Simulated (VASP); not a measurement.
A run of VASP 6.6.1 is set up as follows.

INCAR

```
ALGO = Normal
EDIFF = 1E-7
EDIFFG = -0.04
ENCUT = 560
GGA = PE
GGA_COMPAT = False
IBRION = 2
ISIF = 3
ISMEAR = 0
LASPH = True
LCHARG = False
LREAL = False
LWAVE = False
NELM = 120
NELMIN = 4
NSW = 90
PREC = Accurate
SIGMA = 0.1
```

File KPOINTS:

```
k-points
0
Gamma
  6 6 4
```

The input POSCAR:

```
IrAu
1.0
    4.7444877600      0.0000000000      0.0000000000
   -2.3722438800      4.1088469300      0.0000000000
    0.0000000000      0.0000000000      3.9270752300
Ir Au
2 2
Direct
    0.3333333300      0.6666666700      0.2500000000
    0.6666666700      0.3333333300      0.7500000000
    0.0000000000      0.0000000000      0.0000000000
    0.0000000000      0.0000000000      0.5000000000
```

Potentials or basis: VASP PAW PBE potentials, release 64 (Ir_sv_GW, Au_sv_GW).

Command:

```console
$ cat potpaw_PBE.64/Ir_sv_GW/POTCAR potpaw_PBE.64/Au_sv_GW/POTCAR > POTCAR
$ mpirun -np 1 vasp_std > vasp.out
```

Q: What does it give for the relaxed cell?

A: a = 3.991 Å, b = 3.991 Å, c = 5.400 Å, α = 90.00°, β = 90.00°, γ = 120.00°.

Q: Predict the relaxed volume.

A: 18.63 Å³/atom.

Q: Predict the space group after relaxing (to 0.1 Å).

A: P6_3/mmc (No. 194).

Q: What does it give for the band gap on the k mesh?

A: Zero (bands 36 and 37 overlap by 0.93 eV).

Final structure:
```xyz
4
Lattice="3.9912 0.0000 0.0000 -1.9956 3.4565 0.0000 0.0000 0.0000 5.4003" Properties=species:S:1:pos:R:3 pbc="T T T"
Ir    0.0000    2.3043    1.3501
Ir    1.9956    1.1522    4.0502
Au    0.0000    0.0000    0.0000
Au    0.0000    0.0000    2.7002
```

Caveat: the k points lie up to 0.30 Å⁻¹ apart in the final cell, too coarse for converged energies and pressures of a metal; a cell axis changed by over 15 % at a fixed basis, so the end point is rough; spin-orbit coupling is left out, which moves the levels of the heavy elements.

Cost: the PBE cell relaxation behind this (4 atoms in its input) took 26 min of wall time on one MPI rank of Intel Xeon Platinum 8259CL (Skylake/Cascade Lake). The host was shared with other jobs.
